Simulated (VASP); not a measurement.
# Zn3BiO (Pm-3m) in VASP: further runs

The runs below take Zn3BiO through relaxation of cell and atoms, with PBE.

Everything below comes from runs of VASP 6.6.1. Logs are shortened: lines on timing, memory, paths and dates and some standing lists are left out, and cuts for length are marked.

### Step 1. The cell of the first run

The structure is cubic, space group Pm-3m (No. 221). Conventional cell: a = 4.285 Å, b = 4.285 Å, c = 4.285 Å, α = 90.00°, β = 90.00°, γ = 90.00°. Zn (site symmetry 4/mmm) has 2 O at 2.14 Å within 2.8 Å. Bi (site symmetry m-3m) has 12 Zn at 3.03 Å and 8 O at 3.71 Å within 4.0 Å. O (site symmetry m-3m) has 6 Zn at 2.14 Å within 2.8 Å.

The cell was generated, and may not be a known phase.

### Step 2. Relaxation of cell and atoms, PBE

INCAR reads:

```
SYSTEM = Zn3BiO
  PREC = Accurate
  ENCUT = 600
  EDIFF = 1E-6
  ISMEAR = 0
  SIGMA = 0.1
  LREAL = .FALSE.
  LASPH = .TRUE.
  NELM = 80
  ALGO = Normal
  ISIF = 3
  LWAVE = .FALSE.
  LCHARG = .FALSE.
  GGA = PE
  IBRION = 2
  NSW = 90
  EDIFFG = -0.04
```

KPOINTS reads:

```
Automatic mesh
0
G
  4 4 4
  0 0 0
```

POSCAR reads:

```
Zn3BiO
1.0
    4.2845239100      0.0000000000      0.0000000000
    0.0000000000      4.2845239100      0.0000000000
    0.0000000000      0.0000000000      4.2845239100
Zn Bi O
3 1 1
Direct
    0.0000000000      0.5000000000      0.5000000000
    0.5000000000      0.0000000000      0.5000000000
    0.5000000000      0.5000000000      0.0000000000
    0.0000000000      0.0000000000      0.0000000000
    0.5000000000      0.5000000000      0.5000000000
```

Potentials or basis: VASP PAW PBE potentials, release 64 (Zn, Bi_d, O).

On the command line:

```
$ cat potpaw_PBE.64/Zn/POTCAR potpaw_PBE.64/Bi_d/POTCAR potpaw_PBE.64/O/POTCAR > POTCAR
$ mpirun -np 1 vasp_std > vasp.out
```

OUTCAR:

```text
SYSTEM = Zn3BiO
   PREC = Accurate
   ENCUT = 600
   EDIFF = 1E-6
   ISMEAR = 0
   LREAL = .FALSE.
   LASPH = .TRUE.
   NELM = 80
   ISIF = 3
   GGA = PE
   IBRION = 2
   NSW = 90
   EDIFFG = -0.04

 ion  position               nearest neighbor table
   1  0.000  0.500  0.500-   5 2.14   5 2.14   4 3.03   2 3.03   3 3.03   4 3.03   2 3.03   4 3.03
                             4 3.03   2 3.03   3 3.03   3 3.03   3 3.03   2 3.03
   2  0.500  0.000  0.500-   5 2.14   5 2.14   4 3.03   1 3.03   3 3.03   4 3.03   1 3.03   3 3.03
                             3 3.03   3 3.03   1 3.03   4 3.03   4 3.03   1 3.03
   3  0.500  0.500  0.000-   5 2.14   5 2.14   4 3.03   1 3.03   1 3.03   2 3.03   2 3.03   2 3.03
                             4 3.03   2 3.03   1 3.03   4 3.03   1 3.03   4 3.03
   4  0.000  0.000  0.000-   1 3.03   2 3.03   3 3.03   1 3.03   2 3.03   1 3.03   3 3.03   1 3.03
                             2 3.03   3 3.03   2 3.03   3 3.03
   5  0.500  0.500  0.500-   1 2.14   2 2.14   3 2.14   3 2.14   2 2.14   1 2.14

  LATTYP: Found a simple cubic cell.
 ALAT       =     4.2845239100

  Lattice vectors:

 A1 = (   4.2845239100,   0.0000000000,   0.0000000000)
 A2 = (   0.0000000000,   4.2845239100,   0.0000000000)
 A3 = (   0.0000000000,   0.0000000000,   4.2845239100)

Analysis of symmetry for initial positions (statically):
=====================================================================
 Subroutine PRICEL returns:
 Original cell was already a primitive cell.

 Routine SETGRP: Setting up the symmetry group for a
 simple cubic supercell.

 Subroutine GETGRP returns: Found 48 space group operations
 (whereof 48 operations were pure point group operations)
 out of a pool of 48 trial point group operations.

The static configuration has the point symmetry O_h .

Analysis of symmetry for dynamics (positions and initial velocities):
=====================================================================
 Subroutine PRICEL returns:
 Original cell was already a primitive cell.

 Routine SETGRP: Setting up the symmetry group for a
 simple cubic supercell.

 Subroutine GETGRP returns: Found 48 space group operations
 (whereof 48 operations were pure point group operations)
 out of a pool of 48 trial point group operations.

The dynamic configuration has the point symmetry O_h .

 Subroutine INISYM returns: Found 48 space group operations
 (whereof 48 operations are pure point group operations),
 and found     1 'primitive' translations

----------------------------------------------------------------------------------------

                                     Primitive cell

  volume of cell :      78.6516

  direct lattice vectors                    reciprocal lattice vectors
     4.284523910  0.000000000  0.000000000     0.233398161  0.000000000  0.000000000
[... 67 lines left out ...]
 SYSTEM =  Zn3BiO
   PREC   = accura    normal or accurate (medium, high low for compatibility)
   ISTART =      0    job   : 0-new  1-cont  2-samecut
   ICHARG =      2    charge: 1-file 2-atom 10-const
   ISPIN  =      1    spin polarized calculation?
   LNONCOLLINEAR =      F non collinear calculations
   LSORBIT =      F    spin-orbit coupling
   LASPH  =      T    aspherical Exc in radial PAW
   ENCUT  =  600.0 eV  44.10 Ry    6.64 a.u.   8.56  8.56  8.56*2*pi/ulx,y,z
   NELM   =     80;   NELMIN=  2; NELMDL= -5     # of ELM steps
   EDIFF  = 0.1E-05   stopping-criterion for ELM
   LREAL  =      F    real-space projection
   EDIFFG = -.4E-01   stopping-criterion for IOM
   NSW    =     90    number of steps for IOM
   IBRION =      2    ionic relax: 0-MD 1-quasi-New 2-CG
   NFREE  =      1    steps in history (QN), initial steepest desc. (CG)
   ISIF   =      3    stress and relaxation
   ISYM   =      2    0-nonsym 1-usesym 2-fastsym
   POTIM  = 0.5000    time-step for ionic-motion
   TEBEG  =    0.0;   TEEND  =   0.0 temperature during run
   PSTRESS=    0.0 pullay stress
   NELECT =      57.0000    total number of electrons
   NUPDOWN=      -1.0000    fix difference up-down
   EMIN   =  10.00;   EMAX   =-10.00  energy-range for DOS
   EFERMI =   0.00;   METHOD = LEGACY
   ISMEAR =     0;   SIGMA  =   0.10  broadening in eV -4-tet -1-fermi 0-gaus
   EFERMI_NEDOS =   21; number of points for ismear=-14 and -15
   IALGO  =     38    algorithm
   IMIX   =      4    mixing-type and parameters
     AMIX     =   0.40;   BMIX     =  1.00
     AMIX_MAG =   1.60;   BMIX_MAG =  1.00
  volume/ion in A,a.u.               =      15.73       106.15
  Fermi-wavevector in a.u.,A,eV,Ry     =   1.470496  2.778835 29.420678  2.162359
  Thomas-Fermi vector in A             =   2.585746
   LORBIT       =      0    0 simple, 1 ext, 2 COOP (PROOUT), +10 PAW based schemes
   GGA     = PE    functional components
   LHFCALC =     F    Hartree Fock is set to
   AEXX    =    0.0000 exact exchange contribution
   IVDW    =     0    specifies the selected vdW correction
   LEPSILON=     F    determine dielectric tensor
   LRPA    =     F    only Hartree local field effects (RPA)
 conjugate gradient relaxation of ions
 non-spin polarized calculation
 Gauss-broadening in eV      SIGMA  =   0.10
  energy-cutoff  :      600.00
  volume of cell :       78.65
 maximum number of plane-waves:      2657
 NGX is ok and might be reduce to    36

--------------------------------------- Ionic step        1  -------------------------------------------

 number of electron      56.9999990 magnetization

 Free energy of the ion-electron system (eV)
  ---------------------------------------------------
  ext. energy  EPLUGINS =         0.00000000
  ---------------------------------------------------
  free energy    TOTEN  =       -12.41994872 eV

  energy without entropy =      -12.40493203  energy(sigma->0) =      -12.41244037

 E-fermi :   5.7279     XC(G=0): -11.4473

 val. band max:        5.6579607075   @ k =   0.2500   0.0000   0.0000
 cond. band min:       5.7300718840   @ k =   0.5000   0.2500   0.2500
 fundamental gap:      0.0721111765
 Fermi energy:         5.7278799119

 k-point     1 :       0.0000    0.0000    0.0000
  band No.  band energies     occupation
      1     -16.7397      2.00000
      2     -16.7397      2.00000
      3     -16.7274      2.00000
      4     -16.7274      2.00000
      5     -16.7274      2.00000
      6     -14.1965      2.00000
[... 436 lines left out ...]
--------------------------------------- Ionic step        3  -------------------------------------------

 number of electron      56.9999977 magnetization

 Free energy of the ion-electron system (eV)
  ---------------------------------------------------
  ext. energy  EPLUGINS =         0.00000000
  ---------------------------------------------------
  free energy    TOTEN  =       -12.63913901 eV

  energy without entropy =      -12.62602146  energy(sigma->0) =      -12.63258024

 E-fermi :   4.6304     XC(G=0): -10.9100

 val. band max:        4.5894148172   @ k =   0.2500   0.0000   0.0000
 cond. band min:       4.7152124525   @ k =   0.5000   0.2500   0.2500
 fundamental gap:      0.1257976353
 Fermi energy:         4.6304443774

 k-point     1 :       0.0000    0.0000    0.0000
  band No.  band energies     occupation
      1     -17.6449      2.00000
      2     -17.6449      2.00000
      3     -17.6382      2.00000
      4     -17.6382      2.00000
      5     -17.6382      2.00000
      6     -14.4454      2.00000
[... 391 lines left out ...]
  FREE ENERGIE OF THE ION-ELECTRON SYSTEM (eV)
  ---------------------------------------------------
  free  energy   TOTEN  =       -12.6391390081 eV

  energy  without entropy=      -12.6260214622  energy(sigma->0) =      -12.63258024

 reached required accuracy - stopping structural energy minimisation
```

OSZICAR:

```text
N       E                     dE             d eps       ncg     rms          rms(c)
DAV:   1     0.523876000630E+03    0.52388E+03   -0.31107E+04   688   0.269E+03
DAV:   2     0.460232399761E+02   -0.47785E+03   -0.46849E+03   696   0.549E+02
DAV:   3    -0.118099476919E+02   -0.57833E+02   -0.56781E+02   754   0.186E+02
[... 30 lines left out ...]
DAV:   5    -0.126393167596E+02    0.20503E-02   -0.41472E-03   878   0.591E-01    0.121E-01
DAV:   6    -0.126391466635E+02    0.17010E-03   -0.12897E-03   932   0.289E-01    0.453E-02
DAV:   7    -0.126391379050E+02    0.87585E-05   -0.27969E-04   770   0.113E-01    0.171E-02
DAV:   8    -0.126391386798E+02   -0.77481E-06   -0.26799E-05   814   0.503E-02    0.393E-03
DAV:   9    -0.126391390081E+02   -0.32828E-06   -0.36853E-06   678   0.219E-02
   3 F= -.12639139E+02 E0= -.12632580E+02  d E =-.219190E+00
```

CONTCAR:

```text
Zn3BiO
   1.00000000000000
     4.4354233053853847    0.0000000000000000   -0.0000000000000000
    -0.0000000000000000    4.4354233053853847    0.0000000000000000
     0.0000000000000000   -0.0000000000000000    4.4354233053853847
  Zn              Bi              O
     3     1     1
Direct
     0.0000000000000000    0.5000000000000000    0.5000000000000000
     0.5000000000000000    0.0000000000000000    0.5000000000000000
     0.5000000000000000    0.5000000000000000    0.0000000000000000
     0.0000000000000000    0.0000000000000000    0.0000000000000000
     0.5000000000000000    0.5000000000000000    0.5000000000000000

  0.00000000E+00  0.00000000E+00  0.00000000E+00
  0.00000000E+00  0.00000000E+00  0.00000000E+00
  0.00000000E+00  0.00000000E+00  0.00000000E+00
  0.00000000E+00  0.00000000E+00  0.00000000E+00
  0.00000000E+00  0.00000000E+00  0.00000000E+00
```

Run time: 51 s. Hardware: 1 thread of Intel Xeon 8481C, shared host; peak memory 0.23 GiB.

What came out:

| Quantity | Value |
| --- | --- |
| Free energy | -12.6391 eV |
| Relaxed volume | 17.45 Å³/atom |
| Relaxed cell | a = 4.435 Å, b = 4.435 Å, c = 4.435 Å, α = 90.00°, β = 90.00°, γ = 90.00° |
| Space group after relaxing (to 0.1 Å) | Pm-3m (No. 221) |
| Energy gained by relaxing | 43.8 meV/atom |
| Ionic steps | 3 |
| Pressure after relaxing | 0.0 GPa |
| Band gap on the k mesh | zero (an odd number of electrons rules out a gap without spin polarisation) |

Step by step:
| step | energy change (eV) | largest force (eV/Å) | pressure (GPa) | volume (Å³) |
| --- | --- | --- | --- | --- |
| 1 | 0.0000 | 0.0000 | 8.98 | 78.65 |
| 2 | -0.2117 | 0.0000 | -1.31 | 89.12 |
| 3 | -0.2192 | 0.0000 | 0.02 | 87.26 |

Final structure:
```xyz
5
Lattice="4.4354 0.0000 0.0000 0.0000 4.4354 0.0000 0.0000 0.0000 4.4354" Properties=species:S:1:pos:R:3 pbc="T T T"
Zn    0.0000    2.2177    2.2177
Zn    2.2177    0.0000    2.2177
Zn    2.2177    2.2177    0.0000
Bi    0.0000    0.0000    0.0000
O     2.2177    2.2177    2.2177
```

Caveat: the k points lie up to 0.35 Å⁻¹ apart in the final cell, too coarse for converged energies and pressures of a metal; spin-orbit coupling is left out, which moves the levels of the heavy elements.

[end of part 1 of 2]

The gap in the log of VASP goes by the Fermi energy; the results here count the filled bands.